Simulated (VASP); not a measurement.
# SnS (Pnma) in VASP: notebook, part 2 of 2

VASP 6.6.1.

### 3 Single point, BLYP+D3(BJ)

This run uses another cell than the first one, of 24.71 Å³/atom.

File INCAR:

```
SYSTEM = SnS
PREC = Accurate ; ENCUT = 500
EDIFF = 1E-6 ; ISMEAR = -1
SIGMA = 0.05 ; LREAL = .FALSE.
LASPH = .TRUE. ; NELM = 120
ALGO = Normal ; ISIF = 2
LWAVE = .FALSE. ; LCHARG = .FALSE.
GGA = B5 ; ALDAX = 1.0
AGGAX = 1.0 ; AGGAC = 1.0
ALDAC = 0.0 ; IVDW = 12
VDW_S6 = 1.0 ; VDW_S8 = 2.6996
VDW_A1 = 0.4298 ; VDW_A2 = 4.2359
NBANDS = 50 ; GGA_COMPAT = .FALSE.
```

File KPOINTS:

```
regular mesh
0
G
  3 7 6
  0 0 0
```

File POSCAR:

```
SnS
1.0
   11.3090827609      0.0000000000      0.0000000000
    0.0000000000      4.0248350887      0.0000000000
    0.0000000000      0.0000000000      4.3427911853
Sn S
4 4
Direct
    0.8807981319      0.7500000000      0.8741213925
    0.6192018681      0.2500000000      0.3741213925
    0.3807981319      0.7500000000      0.6258786075
    0.1192018681      0.2500000000      0.1258786075
    0.1480911215      0.7500000000      0.5295732545
    0.3519088785      0.2500000000      0.0295732545
    0.6480911215      0.7500000000      0.9704267455
    0.8519088785      0.2500000000      0.4704267455
```

Potentials or basis: VASP PAW PBE potentials, release 64 (Sn_d, S).

On the command line:

```console
cat potpaw_PBE.64/Sn_d/POTCAR potpaw_PBE.64/S/POTCAR > POTCAR
mpirun -np 1 vasp_std > vasp.out
```

OUTCAR:

```text
SYSTEM = SnS
   PREC = Accurate
   ENCUT = 500
   EDIFF = 1E-6
   ISMEAR = -1
   LREAL = .FALSE.
   LASPH = .TRUE.
   NELM = 120
   ISIF = 2
   GGA = B5
   IVDW = 12
 IVDW          = 12

 ion  position               nearest neighbor table
   1  0.881  0.750  0.874-   7 2.66   8 2.69   8 2.69   4 3.54   4 3.54
   2  0.619  0.250  0.374-   8 2.66   7 2.69   7 2.69   3 3.54   3 3.54
   3  0.381  0.750  0.626-   5 2.66   6 2.69   6 2.69   2 3.54   2 3.54
   4  0.119  0.250  0.126-   6 2.66   5 2.69   5 2.69   1 3.54   1 3.54
   5  0.148  0.750  0.530-   3 2.66   4 2.69   4 2.69
   6  0.352  0.250  0.030-   4 2.66   3 2.69   3 2.69
[... 1493 lines left out ...]
  Total      -0.08401    -0.02018    -0.01085     0.00000     0.00000     0.00000
  in kB      -0.68090    -0.16358    -0.08793     0.00000     0.00000     0.00000
  external pressure =       -0.31 kB  Pullay stress =        0.00 kB

 VOLUME and BASIS-vectors are now :
 -----------------------------------------------------------------------------
  energy-cutoff  :      500.00
  volume of cell :      197.67
      direct lattice vectors                 reciprocal lattice vectors
    11.309082761  0.000000000  0.000000000     0.088424501  0.000000000  0.000000000
     0.000000000  4.024835089  0.000000000     0.000000000  0.248457385  0.000000000
     0.000000000  0.000000000  4.342791185     0.000000000  0.000000000  0.230266655

 POSITION                                       TOTAL-FORCE (eV/Angst)
 -----------------------------------------------------------------------------------
      9.96102      3.01863      3.79613         0.013674     -0.000000      0.012504
      7.00261      1.00621      1.62473        -0.013674      0.000000      0.012504
      4.30648      3.01863      2.71806         0.013674     -0.000000     -0.012504
      1.34806      1.00621      0.54666        -0.013674     -0.000000     -0.012504
      1.67477      3.01863      2.29983        -0.000597     -0.000000      0.012950
      3.97977      1.00621      0.12843         0.000597     -0.000000      0.012950
      7.32932      3.01863      4.21436        -0.000597      0.000000     -0.012950
      9.63431      1.00621      2.04297         0.000597      0.000000     -0.012950
 -----------------------------------------------------------------------------------
    total drift:                               -0.000000      0.000000     -0.000000

  FREE ENERGIE OF THE ION-ELECTRON SYSTEM (eV)
  ---------------------------------------------------
  free  energy   TOTEN  =       -36.7383550494 eV

  energy  without entropy=      -36.7383539416  energy(sigma->0) =      -36.73835450
```

OSZICAR:

```text
N       E                     dE             d eps       ncg     rms          rms(c)
DAV:   1     0.897997035213E+03    0.89800E+03   -0.36221E+04  3474   0.208E+03
DAV:   2     0.130594794308E+03   -0.76740E+03   -0.74128E+03  3208   0.600E+02
DAV:   3    -0.204482073664E+02   -0.15104E+03   -0.14334E+03  3766   0.209E+02
DAV:   4    -0.320337141067E+02   -0.11586E+02   -0.11379E+02  3804   0.582E+01
DAV:   5    -0.325101838792E+02   -0.47647E+00   -0.47504E+00  3946   0.122E+01    0.108E+01
DAV:   6    -0.306006276021E+02    0.19096E+01   -0.41034E+00  4396   0.992E+00    0.745E+00
DAV:   7    -0.306540218260E+02   -0.53394E-01   -0.12011E+00  4176   0.354E+00    0.385E+00
DAV:   8    -0.306596224173E+02   -0.56006E-02   -0.10492E-01  4382   0.207E+00    0.433E-01
DAV:   9    -0.306570040311E+02    0.26184E-02   -0.21155E-02  4342   0.920E-01    0.171E-01
DAV:  10    -0.306573930937E+02   -0.38906E-03   -0.20365E-03  3872   0.195E-01    0.103E-01
DAV:  11    -0.306575381819E+02   -0.14509E-03   -0.49822E-04  4512   0.126E-01    0.445E-02
DAV:  12    -0.306575213220E+02    0.16860E-04   -0.98196E-05  4270   0.546E-02    0.114E-02
DAV:  13    -0.306575222794E+02   -0.95734E-06   -0.93202E-06  3332   0.194E-02
   1 F= -.36738355E+02 E0= -.36738354E+02  d E =-.110777E-05
```

It took 5.6 min on 1 thread of Oxide Virtual Turin-like, shared host; peak memory 0.36 GiB.

Results:

```
Free energy                : -36.7384 eV
Pressure                   : 0.0 GPa
Largest force              : 0.019 eV/Å
Band gap on the k mesh     : 1.13 eV (least direct gap 1.27 eV)
Dispersion energy per atom : -0.760 eV
```

Forces on the atoms (eV/Å):
```
Sn   0.014  0.000  0.013
Sn  -0.014  0.000  0.013
Sn   0.014  0.000 -0.013
Sn  -0.014  0.000 -0.013
S   -0.001  0.000  0.013
S    0.001  0.000  0.013
S   -0.001  0.000 -0.013
S    0.001  0.000 -0.013
```

Caveat: the PAW data sets were made with another functional, which shifts forces and pressure a little; spin-orbit coupling is left out, which moves the levels of the heavy elements.

### 4 How close it comes

Step 2. A measured gap of SnS is 1.09 eV (indirect; 300 K; “Linear dichroism of the optical properties of SnS and SnSe van der Waals crystals”, 2024, arxiv:2409.17412); the calculated 0.75 eV misses it by -0.34 eV. 2 values of this kind are on record (1.09 to 1.16 eV); this one was drawn at random. Spin-orbit coupling on Sn is left out. The value is that of revPBE+D4 on a finite k mesh, which can miss the band edges, without temperature or zero-point motion. Semilocal functionals fall short of measured gaps as a rule.

Step 3. Against the measured gap of SnS, 1.16 eV (indirect; 20 K; “Linear dichroism of the optical properties of SnS and SnSe van der Waals crystals”, 2024, arxiv:2409.17412), the calculated 1.13 eV is off by -0.03 eV. 2 values of this kind are on record (1.09 to 1.16 eV); this one was drawn at random. Spin-orbit coupling on Sn is left out. The value is that of BLYP+D3(BJ) on a finite k mesh, which can miss the band edges, without temperature or zero-point motion. Semilocal functionals fall short of measured gaps as a rule.
